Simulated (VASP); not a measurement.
# Ag in VASP: further runs

Ag is run at these levels: PBEsol; tasks: single point.

All numbers are computed with VASP 6.6.1; they aren't measurements. Logs are shortened: lines on timing, memory, paths and dates and some standing lists are left out, and cuts for length are marked.

### Step 1. The cell of the first run

The typed cell holds 2 atoms: a = 3.225 Å, b = 3.225 Å, c = 3.227 Å, α = 90.00°, β = 88.28°, γ = 90.00°.

### Step 2. Single point, PBEsol (shear of c along a, cell held: +3.0 %)

Contents of INCAR:

```
SYSTEM = Ag
PREC = Accurate ; ENCUT = 520
EDIFF = 1E-7 ; ISMEAR = 0
SIGMA = 0.1 ; LREAL = .False.
LASPH = .True. ; NELM = 100
ALGO = Fast ; ISIF = 2
LWAVE = .False. ; LCHARG = .False.
GGA = PS ; NBANDS = 18
```

Contents of KPOINTS:

```
Automatic mesh
0
Gamma
  16 16 16
  0 0 0
```

Contents of POSCAR:

```
Ag
1.0
    3.2251146552      0.0000000000      0.0000000000
    0.0000000000      3.2251146552      0.0000000000
    0.0967534397      0.0000000000      3.2251146552
Ag
2
Direct
    0.0000000000      0.0000000000      0.0000000000
    0.5000000000      0.5000000000      0.5000000000
```

Potentials or basis: VASP PAW PBE potentials, release 64 (Ag).

Started as:

```sh
cat potpaw_PBE.64/Ag/POTCAR > POTCAR
mpirun -np 1 vasp_std > vasp.out
```

OUTCAR:

```text
SYSTEM = Ag
   PREC = Accurate
   ENCUT = 520
   EDIFF = 1E-7
   ISMEAR = 0
   LREAL = .False.
   LASPH = .True.
   NELM = 100
   ISIF = 2
   GGA = PS

 ion  position               nearest neighbor table
   1  0.000  0.000  0.000-   2 2.77   2 2.77   2 2.77   2 2.77   2 2.82   2 2.82   2 2.82   2 2.82

   2  0.500  0.500  0.500-   1 2.77   1 2.77   1 2.77   1 2.77   1 2.82   1 2.82   1 2.82   1 2.82

  LATTYP: Found a simple monoclinic cell.
 ALAT       =     3.2251146552
 B/A-ratio  =     1.0000000000
 C/A-ratio  =     1.0004498988
 COS(beta)  =    -0.0299865091

  Lattice vectors:

 A1 = (   3.2251146552,   0.0000000000,   0.0000000000)
 A2 = (   0.0000000000,  -3.2251146552,   0.0000000000)
 A3 = (  -0.0967534397,   0.0000000000,  -3.2251146552)

Analysis of symmetry for initial positions (statically):
=====================================================================
 Subroutine PRICEL returns following result:

  LATTYP: Found a base centered monoclinic cell.
 ALAT       =     4.4931067686
 B/A-ratio  =     0.7177916799
 C/A-ratio  =     0.7177916799
 COS(beta)  =    -0.6962579295

  Lattice vectors:

 A1 = (  -1.5641806077,   1.6125573276,   1.6125573276)
 A2 = (  -1.5641806077,  -1.6125573276,   1.6125573276)
 A3 = (   3.2251146552,   0.0000000000,   0.0000000000)

   2 primitive cells build up your supercell.

 Routine SETGRP: Setting up the symmetry group for a
 simple monoclinic supercell.

 Subroutine GETGRP returns: Found  4 space group operations
 (whereof  4 operations were pure point group operations)
 out of a pool of  4 trial point group operations.

The static configuration has the point symmetry C_2h.

Analysis of symmetry for dynamics (positions and initial velocities):
=====================================================================
 Subroutine PRICEL returns following result:

  LATTYP: Found a base centered monoclinic cell.
 ALAT       =     4.4931067686
 B/A-ratio  =     0.7177916799
 C/A-ratio  =     0.7177916799
 COS(beta)  =    -0.6962579295

  Lattice vectors:

 A1 = (  -1.5641806077,   1.6125573276,   1.6125573276)
 A2 = (  -1.5641806077,  -1.6125573276,   1.6125573276)
 A3 = (   3.2251146552,   0.0000000000,   0.0000000000)

   2 primitive cells build up your supercell.

 Routine SETGRP: Setting up the symmetry group for a
 simple monoclinic supercell.

 Subroutine GETGRP returns: Found  4 space group operations
[... 96 lines left out ...]
   LNONCOLLINEAR =      F non collinear calculations
   LSORBIT =      F    spin-orbit coupling
   LASPH  =      T    aspherical Exc in radial PAW
   ENCUT  =  520.0 eV  38.22 Ry    6.18 a.u.   6.00  6.00  6.00*2*pi/ulx,y,z
   NELM   =    100;   NELMIN=  2; NELMDL= -5     # of ELM steps
   EDIFF  = 0.1E-06   stopping-criterion for ELM
   LREAL  =      F    real-space projection
   EDIFFG = 0.1E-05   stopping-criterion for IOM
   NSW    =      0    number of steps for IOM
   IBRION =     -1    ionic relax: 0-MD 1-quasi-New 2-CG
   NFREE  =      0    steps in history (QN), initial steepest desc. (CG)
   ISIF   =      2    stress and relaxation
   ISYM   =      2    0-nonsym 1-usesym 2-fastsym
   POTIM  = 0.5000    time-step for ionic-motion
   TEBEG  =    0.0;   TEEND  =   0.0 temperature during run
   PSTRESS=    0.0 pullay stress
   NELECT =      22.0000    total number of electrons
   NUPDOWN=      -1.0000    fix difference up-down
   EMIN   =  10.00;   EMAX   =-10.00  energy-range for DOS
   EFERMI =   0.00;   METHOD = LEGACY
   ISMEAR =     0;   SIGMA  =   0.10  broadening in eV -4-tet -1-fermi 0-gaus
   EFERMI_NEDOS =   21; number of points for ismear=-14 and -15
   IALGO  =     68    algorithm
   IMIX   =      4    mixing-type and parameters
     AMIX     =   0.40;   BMIX     =  1.00
     AMIX_MAG =   1.60;   BMIX_MAG =  1.00
  volume/ion in A,a.u.               =      16.77       113.19
  Fermi-wavevector in a.u.,A,eV,Ry     =   1.422342  2.687836 27.525341  2.023056
  Thomas-Fermi vector in A             =   2.543056
   LORBIT       =      0    0 simple, 1 ext, 2 COOP (PROOUT), +10 PAW based schemes
   GGA     = PS    functional components
   LHFCALC =     F    Hartree Fock is set to
   AEXX    =    0.0000 exact exchange contribution
   IVDW    =     0    specifies the selected vdW correction
   LEPSILON=     F    determine dielectric tensor
   LRPA    =     F    only Hartree local field effects (RPA)
 non-spin polarized calculation
 RMM-DIIS sequential band-by-band and
 Gauss-broadening in eV      SIGMA  =   0.10
  energy-cutoff  :      520.00
  volume of cell :       33.55
 maximum number of plane-waves:       926
   NGX = 11   NGY = 11   NGZ = 11

 number of electron      21.9999978 magnetization

 Free energy of the ion-electron system (eV)
  ---------------------------------------------------
  ext. energy  EPLUGINS =         0.00000000
  ---------------------------------------------------
  free energy    TOTEN  =        -6.54130657 eV

  energy without entropy =       -6.53860275  energy(sigma->0) =       -6.53995466

 E-fermi :   8.4830     XC(G=0): -12.5099

 val. band max:        8.4802168037   @ k =   0.0625   0.2500   0.4375
 cond. band min:       8.4847131758   @ k =   0.4375   0.2500   0.0625
 fundamental gap:      0.0044963721
 Fermi energy:         8.4830318118

 k-point     1 :       0.0000    0.0000    0.0000
  band No.  band energies     occupation
      1       0.5168      2.00000
      2       2.0055      2.00000
      3       2.0119      2.00000
      4       3.3774      2.00000
      5       3.5021      2.00000
      6       3.6409      2.00000
[... 481 lines left out ...]
      5       3.6931      2.00000
      6       4.2724      2.00000
[... 10 lines left out ...]
     17      24.1880      0.00000
     18      24.2010      0.00000

 [... further k-points ...]

------------------------ aborting loop because EDIFF is reached ----------------------------------------

  FORCE on cell =-STRESS in cart. coord.  units (eV):
  Direction    XX          YY          ZZ          XY          YZ          ZX
  --------------------------------------------------------------------------------------
  -------------------------------------------------------------------------------------
  Total       -0.0576186     -0.0114724     -0.0338974      0.0000000      0.0000000     -0.3951264
  in kB       -2.7519327     -0.5479347     -1.6189822      0.0000000      0.0000000    -18.8717072
  external PRESSURE =      -1.6396165 kB  Pullay stress =       0.0000000 kB

 VOLUME and BASIS-vectors are now :
 -----------------------------------------------------------------------------
  energy-cutoff  :      520.00
  volume of cell :       33.55
      direct lattice vectors                 reciprocal lattice vectors
     3.225114655  0.000000000  0.000000000     0.310066496  0.000000000 -0.009301995
     0.000000000  3.225114655  0.000000000     0.000000000  0.310066496  0.000000000
     0.096753440  0.000000000  3.225114655     0.000000000  0.000000000  0.310066496

 POSITION                                       TOTAL-FORCE (eV/Angst)
 -----------------------------------------------------------------------------------
      0.00000      0.00000      0.00000        -0.000000     -0.000000      0.000000
      1.66093      1.61256      1.61256         0.000000      0.000000     -0.000000
 -----------------------------------------------------------------------------------
    total drift:                                0.000000      0.000000     -0.000000

  FREE ENERGIE OF THE ION-ELECTRON SYSTEM (eV)
  ---------------------------------------------------
  free  energy   TOTEN  =        -6.5413065722 eV

  energy  without entropy=       -6.5386027508  energy(sigma->0) =       -6.53995466
```

stdout:

```text
POSCAR found type information on POSCAR Ag
 POSCAR found :  1 types and       2 ions
 scaLAPACK will be used
 -----------------------------------------------------------------------------
|                                                                             |
|                                                                             |
|     You enforced a specific xc type in the INCAR file but a different       |
|     I HOPE YOU KNOW WHAT YOU ARE DOING!                                     |
|                                                                             |
 -----------------------------------------------------------------------------

 LDA part: xc-table for (Slater+PW92), standard interpolation
 POSCAR, INCAR and KPOINTS ok, starting setup
 FFT: planning ... GRIDC
 FFT: planning ... GRID_SOFT
 FFT: planning ... GRID
 WAVECAR not read
 entering main loop
```

Run time: 10 min. Hardware: 1 thread of Intel Xeon 8259CL, shared host; peak memory 0.62 GiB.

Results:

```yaml
Free_energy: -6.5413 eV
Pressure: -0.2 GPa
Band_gap_on_the_k_mesh: zero (bands 11 and 12 overlap by 7.59 eV)
```

Levels at points of the mesh, in eV from the Fermi level:
| k point | band 9 | band 10 | band 11 | band 12 | band 13 | band 14 |
| --- | --- | --- | --- | --- | --- | --- |
| (0.00, 0.00, 0.00) | -2.89 | -2.79 | -2.69 | 6.85 | 6.88 | 6.93 |
| (0.50, 0.00, 0.00) | -3.93 | -3.93 | -1.92 | -1.92 | 13.09 | 13.09 |
| (0.00, 0.50, 0.00) | -3.94 | -3.94 | -1.92 | -1.92 | 13.19 | 13.19 |
| (0.50, 0.50, 0.00) | -2.54 | -2.54 | -0.18 | -0.18 | 4.23 | 4.23 |
| (0.00, 0.00, 0.50) | -3.93 | -3.93 | -1.92 | -1.92 | 13.10 | 13.10 |
| (0.50, 0.00, 0.50) | -2.60 | -2.47 | -0.37 | 0.00 | 3.90 | 4.56 |
| (0.00, 0.50, 0.50) | -2.54 | -2.54 | -0.19 | -0.19 | 4.23 | 4.23 |
| (0.50, 0.50, 0.50) | -3.43 | -3.43 | 5.67 | 5.67 | 6.25 | 6.25 |

Caveat: the cell differs from its parent crystal (shear of c along a, cell held: +3.0 %); the PAW data sets were made with another functional, which shifts forces and pressure a little.

### Step 3. Single point, PBEsol

Contents of INCAR:

```
SYSTEM = Ag
PREC     = Accurate       ! precision mode
ENCUT    = 520            ! plane-wave cutoff, eV
EDIFF    = 1E-6           ! SCF threshold, eV
ISMEAR   = 0              ! smearing method
SIGMA    = 0.15           ! smearing width, eV
LREAL    = .FALSE.        ! projectors in reciprocal space
LASPH    = .TRUE.         ! aspherical terms in the spheres
NELM     = 80             ! most SCF steps
ALGO     = Fast           ! electronic algorithm
ISIF     = 2              ! what is computed and relaxed
LWAVE    = .FALSE.        ! write WAVECAR
LCHARG   = .TRUE.         ! write CHGCAR
GGA      = PS             ! functional
LELF     = .TRUE.         ! ELF
LVHAR    = .TRUE.       
NBANDS   = 18             ! bands
```

Contents of KPOINTS:

```
regular mesh
0
G
  22 22 14
  0 0 0
```

Contents of POSCAR:

```
Ag
1.0
   -1.6125573273      1.6125573273      1.6125573273
    1.6125573273     -1.6125573273      1.6125573273
    3.2251146547      3.2251146547      0.0000000000
Ag
2
Direct
    0.0000000000      0.0000000000      0.0000000000
    0.5000000000      0.5000000000      0.5000000000
```

Potentials or basis: VASP PAW PBE potentials, release 64 (Ag).

Started as:

```sh
cat potpaw_PBE.64/Ag/POTCAR > POTCAR
mpirun -np 1 vasp_std > vasp.out
```

Run time: 5.5 min. Hardware: 1 thread of AMD EPYC 9R45 (Zen 5), shared host; peak memory 0.55 GiB.

Results (log left out):

- Free energy: -6.5468 eV
- Pressure: -0.3 GPa
- Band gap on the k mesh: zero (bands 11 and 12 overlap by 8.14 eV)

Levels at points of the mesh, in eV from the Fermi level:
| k point | band 9 | band 10 | band 11 | band 12 | band 13 | band 14 |
| --- | --- | --- | --- | --- | --- | --- |
| (0.00, 0.00, 0.00) | -3.57 | -3.44 | -2.52 | -0.17 | 4.24 | 13.37 |
| (0.50, 0.00, 0.00) | -3.30 | -3.30 | 0.28 | 0.28 | 7.92 | 7.92 |
| (0.50, 0.50, 0.00) | -2.78 | -2.52 | -0.17 | 4.24 | 6.89 | 6.89 |
| (0.00, 0.00, 0.50) | -3.79 | -3.79 | -3.52 | -3.52 | 12.14 | 12.14 |
| (0.50, 0.00, 0.50) | -2.52 | -2.52 | -0.17 | -0.17 | 4.24 | 4.24 |
| (0.50, 0.50, 0.50) | -2.65 | -2.65 | 3.36 | 3.36 | 4.80 | 4.80 |

Caveat: the PAW data sets were made with another functional, which shifts forces and pressure a little.
